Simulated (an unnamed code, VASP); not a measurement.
**One calculation of AlAs, two programs**

File INCAR:

```
ALGO = Normal
EDIFF = 1E-8
ENCUT = 400
GGA = PE
GGA_COMPAT = False
ISIF = 2
ISMEAR = -1
LASPH = True
LCHARG = False
LEFG = True
LREAL = False
LWAVE = False
NBANDS = 11
NELM = 120
PREC = Accurate
SIGMA = 0.05
```

KPOINTS

```
k-points
0
Gamma
  10 10 10
```

The input POSCAR:

```
AlAs
1.0
    0.0000000000      2.8304000000      2.8304000000
    2.8304000000      0.0000000000      2.8304000000
    2.8304000000      2.8304000000      0.0000000000
Al As
1 1
Direct
    0.0000000000      0.0000000000      0.0000000000
    0.7500000000      0.7500000000      0.7500000000
```

Input for the unnamed code:

```yaml
crystal:
  lattice:
    - [0.0, 2.8304, 2.8304]
    - [2.8304, 0.0, 2.8304]
    - [2.8304, 2.8304, 0.0]
  atoms:
    - { symbol: Al, position: [0.0, 0.0, 0.0] }
    - { symbol: As, position: [0.75, 0.75, 0.75] }
kpoints:
  mp_grid: { grid: [10, 10, 10] }
  band_path:
    path:
      - [0.0, 0.0, 0.0]
      - [-0.5, -0.5, 0.0]
      - [-0.375, -0.375, 0.25]
      - [-0.375, 0.0, 0.375]
      - [0.0, 0.0, 0.0]
      - [0.0, 0.0, 0.5]
      - [-0.5, -0.25, 0.25]
      - [-0.5, -0.5, 0.0]
    npoints: 8
scf:
  occupations: { method: fermi_dirac, width: 0.05 }
hamiltonian:
  xc: pbe
  pseudopotentials: { kind: all_electron, datasets: crystal }
output:
  forces: true
  stress: true
  eigenvalues: true
  efg: { contact_densities: true }
```

Alike in both runs: task electric field gradients; functional PBE; k mesh 10 × 10 × 10; occupations fermi-dirac, width 0.05 eV; no spin polarisation.

```csv
,VASP,unnamed code
version,VASP 6.6.1,unnamed code
potentials or method,"VASP PAW PBE potentials, release 64 (Al, As), cutoff 400 eV","all-electron PAW with datasets made for the crystal, scalar-relativistic"
```

```tsv
	VASP	unnamed code	unnamed code less VASP
pressure (GPa)	2.8	2.6	-0.19
```

The unnamed code ran all-electron here, and VASP with PAW potentials.
